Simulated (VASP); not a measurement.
# Ba in VASP: notebook

Runs on Ba. Level: PBE. Tasks: single point, relaxation of cell and atoms.

Program: VASP 6.6.1. These are calculated values, not measurements. Logs are shortened: lines on timing, memory, paths and dates and some standing lists are left out, and cuts for length are marked.

**1. The cell of the first run**

It takes space group Cmmm (No. 65, orthorhombic). The conventional cell has a = 4.312 Å, b = 7.413 Å, c = 3.900 Å, α = 90.00°, β = 90.00°, γ = 90.00°. Ba (site symmetry mmm) has 8 Ba at 3.90 to 4.31 Å within 5.1 Å.

The cell was generated, and may not be a known phase.

**2. Single point, PBE**

The input, INCAR:

```
SYSTEM = Ba
PREC     = Accurate       ! precision mode
ENCUT    = 520            ! plane-wave cutoff, eV
EDIFF    = 1E-6           ! SCF threshold, eV
ISMEAR   = 0              ! smearing method
SIGMA    = 0.1            ! smearing width, eV
LREAL    = .False.        ! projectors in reciprocal space
LASPH    = .True.         ! aspherical terms in the spheres
NELM     = 60             ! most SCF steps
ALGO     = Normal         ! electronic algorithm
ISIF     = 2              ! what is computed and relaxed
LWAVE    = .False.        ! write WAVECAR
LCHARG   = .True.         ! write CHGCAR
GGA      = PE             ! functional
LELF     = .True.         ! ELF
LVHAR    = .True.       
NBANDS   = 11             ! bands
```

The input, KPOINTS:

```
regular mesh
0
Gamma
  4 4 4
  0 0 0
```

The input, POSCAR:

```
Ba
1.0
    2.1558261854     -3.7065497212      0.0000000000
    2.1558261854      3.7065497212      0.0000000000
    0.0000000000      0.0000000000      3.8996963534
Ba
1
Direct
    0.5000000000      0.5000000000      0.5000000000
```

Potentials or basis: VASP PAW PBE potentials, release 64 (Ba_sv).

Launch:

```console
$ cat potpaw_PBE.64/Ba_sv/POTCAR > POTCAR
$ mpirun -np 1 vasp_std > vasp.out
```

OUTCAR:

```text
SYSTEM = Ba
   PREC = Accurate
   ENCUT = 520
   EDIFF = 1E-6
   ISMEAR = 0
   LREAL = .False.
   LASPH = .True.
   NELM = 60
   ISIF = 2
   GGA = PE

 ion  position               nearest neighbor table
   1  0.500  0.500  0.500-

  LATTYP: Found a base centered orthorhombic cell.
 ALAT       =     4.3116523708
 B/A-ratio  =     1.7193175156
 C/A-ratio  =     0.9044551875

  Lattice vectors:

 A1 = (   2.1558261854,  -3.7065497212,   0.0000000000)
 A2 = (   2.1558261854,   3.7065497212,   0.0000000000)
 A3 = (   0.0000000000,   0.0000000000,   3.8996963534)

Analysis of symmetry for initial positions (statically):
=====================================================================
 Subroutine PRICEL returns:
 Original cell was already a primitive cell.

 Routine SETGRP: Setting up the symmetry group for a
 base centered orthorhombic supercell.

 Subroutine GETGRP returns: Found  8 space group operations
 (whereof  8 operations were pure point group operations)
 out of a pool of  8 trial point group operations.

The static configuration has the point symmetry D_2h.

Analysis of symmetry for dynamics (positions and initial velocities):
=====================================================================
 Subroutine PRICEL returns:
 Original cell was already a primitive cell.

 Routine SETGRP: Setting up the symmetry group for a
 base centered orthorhombic supercell.

 Subroutine GETGRP returns: Found  8 space group operations
 (whereof  8 operations were pure point group operations)
 out of a pool of  8 trial point group operations.

The dynamic configuration has the point symmetry D_2h.

 Subroutine INISYM returns: Found  8 space group operations
 (whereof  8 operations are pure point group operations),
 and found     1 'primitive' translations

----------------------------------------------------------------------------------------

                                     Primitive cell

  volume of cell :      62.3224

  direct lattice vectors                    reciprocal lattice vectors
     2.155826185 -3.706549721  0.000000000     0.231929644 -0.134896342  0.000000000
     2.155826185  3.706549721  0.000000000     0.231929644  0.134896342  0.000000000
     0.000000000  0.000000000  3.899696353     0.000000000  0.000000000  0.256430222

  length of vectors
     4.287901279  4.287901279  3.899696353     0.268306509  0.268306509  0.256430222

  position of ions in fractional coordinates (direct lattice)
     0.500000000  0.500000000  0.500000000

  ion indices of the primitive-cell ions
   primitive index   ion index
                 1           1

----------------------------------------------------------------------------------------

 KPOINTS: regular mesh

Automatic generation of k-mesh.
 Grid dimensions read from file:
 generate k-points for:    4    4    4

 Generating k-lattice:

  Cartesian coordinates                     Fractional coordinates (reciprocal lattice)
     0.057982411 -0.033724086  0.000000000     0.250000000 -0.000000000  0.000000000
     0.057982411  0.033724086  0.000000000    -0.000000000  0.250000000  0.000000000
     0.000000000  0.000000000  0.064107555     0.000000000  0.000000000  0.250000000

  Length of vectors
     0.067076627  0.067076627  0.064107555

  Shift w.r.t. Gamma in fractional coordinates (k-lattice)
     0.000000000  0.000000000  0.000000000

 Subroutine IBZKPT returns following result:
 ===========================================

 Found     21 irreducible k-points:

 Following reciprocal coordinates:
            Coordinates               Weight
  0.000000  0.000000  0.000000      1.000000
  0.250000  0.000000  0.000000      4.000000
  0.500000  0.000000  0.000000      2.000000
  0.250000  0.250000  0.000000      2.000000
  0.500000  0.250000  0.000000      4.000000
 -0.250000  0.250000  0.000000      2.000000
[... 13 lines left out ...]
 -0.250000  0.250000  0.500000      2.000000
  0.500000  0.500000  0.500000      1.000000
   k-points           NKPTS =     21   k-points in BZ     NKDIM =     21   number of bands    NBANDS=     11
   number of dos      NEDOS =    301   number of ions     NIONS =      1
   total plane-waves  NPLWV =  30720
   dimension x,y,z NGX =    32 NGY =   32 NGZ =   30
   dimension x,y,z NGXF=    64 NGYF=   64 NGZF=   60
   ions per type =               1
   NGX,Y,Z   is equivalent  to a cutoff of  12.41, 12.41, 12.79 a.u.
   NGXF,Y,Z  is equivalent  to a cutoff of  24.81, 24.81, 25.58 a.u.
 SYSTEM =  Ba
   PREC   = accura    normal or accurate (medium, high low for compatibility)
   ISTART =      0    job   : 0-new  1-cont  2-samecut
   ICHARG =      2    charge: 1-file 2-atom 10-const
   ISPIN  =      1    spin polarized calculation?
   LNONCOLLINEAR =      F non collinear calculations
   LSORBIT =      F    spin-orbit coupling
   LASPH  =      T    aspherical Exc in radial PAW
   ENCUT  =  520.0 eV  38.22 Ry    6.18 a.u.   7.97  7.97  7.25*2*pi/ulx,y,z
   NELM   =     60;   NELMIN=  2; NELMDL= -5     # of ELM steps
   EDIFF  = 0.1E-05   stopping-criterion for ELM
   LREAL  =      F    real-space projection
   EDIFFG = 0.1E-04   stopping-criterion for IOM
   NSW    =      0    number of steps for IOM
   IBRION =     -1    ionic relax: 0-MD 1-quasi-New 2-CG
   NFREE  =      0    steps in history (QN), initial steepest desc. (CG)
   ISIF   =      2    stress and relaxation
   ISYM   =      2    0-nonsym 1-usesym 2-fastsym
   POTIM  = 0.5000    time-step for ionic-motion
   TEBEG  =    0.0;   TEEND  =   0.0 temperature during run
   PSTRESS=    0.0 pullay stress
   NELECT =      10.0000    total number of electrons
   NUPDOWN=      -1.0000    fix difference up-down
   EMIN   =  10.00;   EMAX   =-10.00  energy-range for DOS
   EFERMI =   0.00;   METHOD = LEGACY
   ISMEAR =     0;   SIGMA  =   0.10  broadening in eV -4-tet -1-fermi 0-gaus
   EFERMI_NEDOS =   21; number of points for ismear=-14 and -15
   IALGO  =     38    algorithm
   IMIX   =      4    mixing-type and parameters
     AMIX     =   0.40;   BMIX     =  1.00
     AMIX_MAG =   1.60;   BMIX_MAG =  1.00
  volume/ion in A,a.u.               =      62.32       420.57
  Fermi-wavevector in a.u.,A,eV,Ry     =   0.889597  1.681095 10.767420  0.791383
  Thomas-Fermi vector in A             =   2.011178
   LORBIT       =      0    0 simple, 1 ext, 2 COOP (PROOUT), +10 PAW based schemes
   GGA     = PE    functional components
   LHFCALC =     F    Hartree Fock is set to
   AEXX    =    0.0000 exact exchange contribution
   IVDW    =     0    specifies the selected vdW correction
   LEPSILON=     F    determine dielectric tensor
   LRPA    =     F    only Hartree local field effects (RPA)
 non-spin polarized calculation
 Gauss-broadening in eV      SIGMA  =   0.10
  energy-cutoff  :      520.00
  volume of cell :       62.32
 maximum number of plane-waves:      1688
   NGX = 15   NGY = 15   NGZ = 15

 number of electron      10.0000000 magnetization

 Free energy of the ion-electron system (eV)
  ---------------------------------------------------
  ext. energy  EPLUGINS =         0.00000000
  ---------------------------------------------------
  free energy    TOTEN  =        -1.69447197 eV

  energy without entropy =       -1.68287496  energy(sigma->0) =       -1.68867346

 E-fermi :   1.5794     XC(G=0):  -7.4342

 val. band max:        1.5060234150   @ k =   0.5000   0.2500   0.2500
 cond. band min:       1.6105809574   @ k =   0.5000   0.0000   0.2500
 fundamental gap:      0.1045575423
 Fermi energy:         1.5794194718

 k-point     1 :       0.0000    0.0000    0.0000
  band No.  band energies     occupation
      1     -27.4068      2.00000
      2     -12.3411      2.00000
      3     -12.3378      2.00000
      4     -12.2053      2.00000
      5      -1.0099      2.00000
      6       1.8115      0.00103
      7       3.3337      0.00000
      8       3.4158      0.00000
      9       6.5861      0.00000
     10       6.6005      0.00000
     11       7.7559      0.00000

 k-point     2 :       0.2500    0.0000    0.0000
  band No.  band energies     occupation
      1     -27.3852      2.00000
      2     -12.5999      2.00000
      3     -12.3969      2.00000
      4     -12.1787      2.00000
      5      -0.0840      2.00000
      6       2.0654      0.00000
      7       2.5335      0.00000
      8       4.4284      0.00000
      9       5.3644      0.00000
     10       6.3757      0.00000
     11       8.5527      0.00000

 k-point     3 :       0.5000    0.0000    0.0000
  band No.  band energies     occupation
      1     -27.3635      2.00000
      2     -12.8412      2.00000
      3     -12.4538      2.00000
      4     -12.1517      2.00000
      5       0.7366      2.00000
      6       2.1250      0.00000
      7       2.6827      0.00000
      8       4.6525      0.00000
      9       6.1772      0.00000
     10       6.4729      0.00000
     11       7.7311      0.00000

 k-point     4 :       0.2500    0.2500    0.0000
  band No.  band energies     occupation
      1     -27.3635      2.00000
      2     -12.7433      2.00000
      3     -12.5614      2.00000
      4     -12.1518      2.00000
      5       1.2451      2.00000
      6       1.9348      0.00000
      7       2.4422      0.00000
      8       4.9457      0.00000
      9       5.6719      0.00000
     10       5.9319      0.00000
     11       7.1183      0.00000
[... 197 lines left out ...]
 k-point    19 :       0.5000    0.2500    0.5000
  band No.  band energies     occupation
      1     -27.2969      2.00000
      2     -12.8862      2.00000
      3     -12.6478      2.00000
      4     -12.4657      2.00000
      5       1.1756      2.00000
      6       2.4419      0.00000
      7       2.9958      0.00000
      8       3.3453      0.00000
      9       6.5921      0.00000
     10       7.2986      0.00000
     11       8.0249      0.00000

 k-point    20 :      -0.2500    0.2500    0.5000
  band No.  band energies     occupation
      1     -27.3178      2.00000
      2     -12.9333      2.00000
      3     -12.5056      2.00000
      4     -12.3227      2.00000
      5       1.4477      1.93758
      6       1.8980      0.00001
      7       3.4546      0.00000
      8       3.8446      0.00000
      9       4.9780      0.00000
     10       5.1638      0.00000
     11       8.7319      0.00000

 k-point    21 :       0.5000    0.5000    0.5000
  band No.  band energies     occupation
      1     -27.2962      2.00000
      2     -12.8848      2.00000
      3     -12.7339      2.00000
      4     -12.3789      2.00000
      5       0.8555      2.00000
      6       1.9291      0.00000
      7       3.4928      0.00000
      8       5.1184      0.00000
      9       5.4287      0.00000
     10       6.7823      0.00000
     11       7.6040      0.00000

------------------------ aborting loop because EDIFF is reached ----------------------------------------

  FORCE on cell =-STRESS in cart. coord.  units (eV):
  Direction    XX          YY          ZZ          XY          YZ          ZX
  --------------------------------------------------------------------------------------
  -------------------------------------------------------------------------------------
  Total        0.0329597      0.0784669      0.1041841      0.0000000      0.0000000      0.0000000
  in kB        0.8473246      2.0172178      2.6783525      0.0000000      0.0000000      0.0000000
  external PRESSURE =       1.8476316 kB  Pullay stress =       0.0000000 kB

 VOLUME and BASIS-vectors are now :
 -----------------------------------------------------------------------------
  energy-cutoff  :      520.00
  volume of cell :       62.32
      direct lattice vectors                 reciprocal lattice vectors
     2.155826185 -3.706549721  0.000000000     0.231929644 -0.134896342  0.000000000
     2.155826185  3.706549721  0.000000000     0.231929644  0.134896342  0.000000000
     0.000000000  0.000000000  3.899696353     0.000000000  0.000000000  0.256430222

 POSITION                                       TOTAL-FORCE (eV/Angst)
 -----------------------------------------------------------------------------------
      2.15583      0.00000      1.94985         0.000000     -0.000000      0.000000
 -----------------------------------------------------------------------------------
    total drift:                               -0.000000     -0.000000     -0.000000

  FREE ENERGIE OF THE ION-ELECTRON SYSTEM (eV)
  ---------------------------------------------------
  free  energy   TOTEN  =        -1.6944719690 eV

  energy  without entropy=       -1.6828749604  energy(sigma->0) =       -1.68867346
```

Run time: 16 s. Hardware: 1 thread of Oxide Virtual Turin-like, shared host; peak memory 0.14 GiB.

The run converged, but its numbers aren't listed here, since they failed a check.

Caveat: the k points lie up to 0.42 Å⁻¹ apart; the mesh shows a gap though the element is a metal; spin-orbit coupling is left out, which moves the levels of the heavy elements.

(Part 1 of 2 ends here.)
